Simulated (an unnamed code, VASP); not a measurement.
# Two plane-wave programs on ZnCu

File INCAR:

```
  PREC = Accurate
  ENCUT = 520
  EDIFF = 1E-6
  ISMEAR = 0
  SIGMA = 0.15
  LREAL = False
  LASPH = True
  NELM = 80
  ALGO = Fast
  ISIF = 2
  LWAVE = False
  LCHARG = False
  GGA = PE
  NBANDS = 18
```

Contents of KPOINTS:

```
Automatic mesh
0
Gamma
  16 16 16
```

POSCAR

```
ZnCu
1.0
    2.7977500000      0.0000000000      0.0000000000
    0.0000000000      2.7977500000      0.0000000000
    0.0000000000      0.0000000000      2.8713750000
Zn Cu
1 1
Direct
    0.5000000000      0.5000000000      0.5000000000
    0.0000000000      0.0000000000      0.0000000000
```

Input for the unnamed code:

```yaml
crystal:
  lattice:
    - [2.79775, 0.0, 0.0]
    - [0.0, 2.79775, 0.0]
    - [0.0, 0.0, 2.871375]
  atoms:
    - { symbol: Zn, position: [0.5, 0.5, 0.5] }
    - { symbol: Cu, position: [0.0, 0.0, 0.0] }
basis:
  ecutwfc: 420
kpoints:
  mp_grid: { grid: [16, 16, 16] }
hamiltonian:
  xc: pbe
scf:
  occupations: { method: gaussian, width: 0.15 }
output:
  forces: true
  stress: true
  eigenvalues: true
  write_density: true
  write_potential: true
  elf: true
  volumetric_format: npy
```

Change from the starting cell: strain -0.050 along x and y, -0.025 along z, atoms carried along.

Alike in both runs: task single point; functional PBE; k mesh 16 × 16 × 16; occupations gaussian, width 0.15 eV; no spin polarisation.

|  | VASP | unnamed code |
| --- | --- | --- |
| version | VASP 6.6.1 | unnamed code |
| potentials or method | VASP PAW PBE potentials, release 64 (Zn, Cu) | scalar-relativistic, plane waves, PAW |
| plane-wave cutoff (eV) | 520 | 420 |
| valence electrons in the cell | 23 | 31 |

|  | VASP | unnamed code | unnamed code less VASP |
| --- | --- | --- | --- |
| gap on the k mesh at the Fermi level (eV) | none | none | - |
| pressure (GPa) | 25.4 | 24.4 | -1.05 |
| traceless stress, the component that is largest in VASP (GPa) | -0.07 | -0.06 | +0.011 |

A gap of «none» marks a metal or a gap that the smearing closes. The functional is the same, so the differences come from potentials, cutoffs and numerics. VASP's potentials hold 23 valence electrons a cell and the unnamed code's 31, so a difference there can come from the potentials and not from the codes.

Cost of the runs:

- unnamed code: 15 s of wall time on 1 thread of an Arm Neoverse V1, started by `dft run input.yaml --threads 1 --pin off --max-ram 2560MiB --backend cpu --events-out ev --progress --plain --runs-dir out`.

Each run was timed once on a host shared with other jobs, which can slow it. A run may also have computed things that aren't shown. The unnamed code was a development build.
